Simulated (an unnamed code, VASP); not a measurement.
**SiNi3 in VASP and in the unnamed code**

File INCAR:

```
SYSTEM = SiNi3
PREC = Accurate
ENCUT = 600
EDIFF = 1E-6
ISMEAR = 0
SIGMA = 0.05
LREAL = .FALSE.
LASPH = .TRUE.
NELM = 200
ALGO = Normal
ISIF = 2
LWAVE = .FALSE.
LCHARG = .FALSE.
ISPIN = 2
MAGMOM = 0 0 0 0
LORBIT = 11
LMAXMIX = 4
GGA = PS
NBANDS = 29
GGA_COMPAT = .FALSE.
```

File KPOINTS:

```
Automatic mesh
0
G
  10 10 10
  0 0 0
```

Contents of POSCAR:

```
SiNi3
1.0
    3.5420000000      0.0000000000      0.0000000000
    0.0000000000      3.5420000000      0.0000000000
    0.0000000000      0.0000000000      3.5420000000
Si Ni
1 3
Direct
   -0.0058753794     -0.0268412936     -0.0064889645
    0.0000000000      0.5000000000      0.5000000000
    0.5000000000      0.0000000000      0.5000000000
    0.5000000000      0.5000000000      0.0000000000
```

Input for the unnamed code:

```yaml
crystal:
  lattice:
    - [3.542, 0.0, 0.0]
    - [0.0, 3.542, 0.0]
    - [0.0, 0.0, 3.542]
  atoms:
    - { symbol: Si, position: [-0.0058753794, -0.0268412936, -0.0064889645] }
    - { symbol: Ni, position: [0.0, 0.5, 0.5] }
    - { symbol: Ni, position: [0.5, 0.0, 0.5] }
    - { symbol: Ni, position: [0.5, 0.5, 0.0] }
magnetization:
  spin_polarized: true
basis:
  ecutwfc: 500
  fft_grid_basis: typed
kpoints:
  mp_grid: { grid: [10, 10, 10] }
hamiltonian:
  xc: pbesol
  pseudopotentials: { kind: paw }
scf:
  occupations: { method: gaussian, width: 0.05 }
output:
  forces: true
  stress: true
  eigenvalues: true
  bader: true
  write_density: true
  volumetric_format: npy
  populations: true
```

Alike in both runs: task single point; functional PBEsol; k mesh 10 × 10 × 10; occupations gaussian, width 0.05 eV; collinear spin.

```csv
,VASP,unnamed code
version,VASP 6.6.1,unnamed code
potentials or method,"VASP PAW PBE potentials, release 64 (Si, Ni)","scalar-relativistic, plane waves, PAW"
plane-wave cutoff (eV),600,500
valence electrons in the cell,34,58
```

|  | VASP | unnamed code | unnamed code less VASP |
| --- | --- | --- | --- |
| gap on the k mesh at the Fermi level (eV) | none | none | - |
| pressure (GPa) | -13.6 | -13.7 | -0.18 |
| traceless stress, the component that is largest in VASP (GPa) | 0.16 | 0.16 | -0.002 |
| rms of the force components (eV/Å) | 0.148 | 0.145 | -0.0029 |

VASP's potentials were made for PBE, not for PBEsol. Atom by atom the forces differ by 0.003 eV/Å (rms over components). A gap of «none» marks a metal or a gap that the smearing closes. The functional is the same, so the differences come from potentials, cutoffs and numerics. VASP's potentials hold 34 valence electrons a cell and the unnamed code's 58, so a difference there can come from the potentials and not from the codes. The unnamed code's warnings: no starting moments.

Run times:

|  | VASP | unnamed code |
| --- | --- | --- |
| wall time | not given | 161 s |
| run on | 1 core | 2 threads |
| processor | Intel Xeon 6975P-C (Granite Rapids) | AMD EPYC 7R43 (Zen 3) |
| launch command | `mpirun -np 1 vasp_std > vasp.out` | `dft run input.yaml --threads 2 --pin off --max-ram 4096MiB --backend cpu --events-out ev --progress --plain --runs-dir out` |

Each run was timed once on a shared host, so it is rough. A run may also have computed things that aren't shown. The unnamed code was a development build.
